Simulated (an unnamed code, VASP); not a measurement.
**One calculation of Al2Cu, two programs**

```
Al Cu
1.0
    -3.05640    3.05640    2.56335
     3.05640   -3.05640    2.56335
     3.05640    3.05640   -2.56335
Al Cu
4 2
Direct
  0.15872 0.65872 0.81744
  0.65872 0.84128 0.50000
  0.84128 0.34128 0.18256
  0.34128 0.15872 0.50000
  0.75000 0.75000 0.00000
  0.25000 0.25000 0.00000
```

Alike in both runs: task single point; functional PBE; k mesh 10 × 10 × 10; occupations gaussian, width 0.15 eV; no spin polarisation.

|  | VASP | unnamed code |
| --- | --- | --- |
| version | VASP 6.6.1 | unnamed code |
| potentials or method | VASP PAW PBE potentials, release 64 (Al, Cu) | scalar-relativistic, plane waves, PAW |
| plane-wave cutoff (eV) | 520 | 520 |
| valence electrons in the cell | 34 | 50 |

|  | VASP | unnamed code | unnamed code less VASP |
| --- | --- | --- | --- |
| gap on the k mesh at the Fermi level (eV) | none | none | - |
| pressure (GPa) | -5.6 | -5.7 | -0.13 |
| traceless stress, the component that is largest in VASP (GPa) | -2.39 | -2.43 | -0.038 |
| rms of the force components (eV/Å) | 0.052 | 0.053 | +0.0015 |

Atom by atom the forces differ by 0.001 eV/Å (rms over components). A gap of «none» marks a metal or a gap that the smearing closes. The functional is the same, so the differences come from potentials, cutoffs and numerics. VASP's potentials hold 34 valence electrons a cell and the unnamed code's 50, so a difference there can come from the potentials and not from the codes.

Run times:

- unnamed code: 4 s of wall time on 4 threads of an Intel Xeon 6975P-C (Granite Rapids), started by `dft run input.yaml --threads 4 --pin off --max-ram 8192MiB --backend cpu --events-out ev --progress --plain --runs-dir out`.

Each time is that of a single run on a shared host, so it is rough. A time includes anything else that the run computed. The unnamed code was a development build.
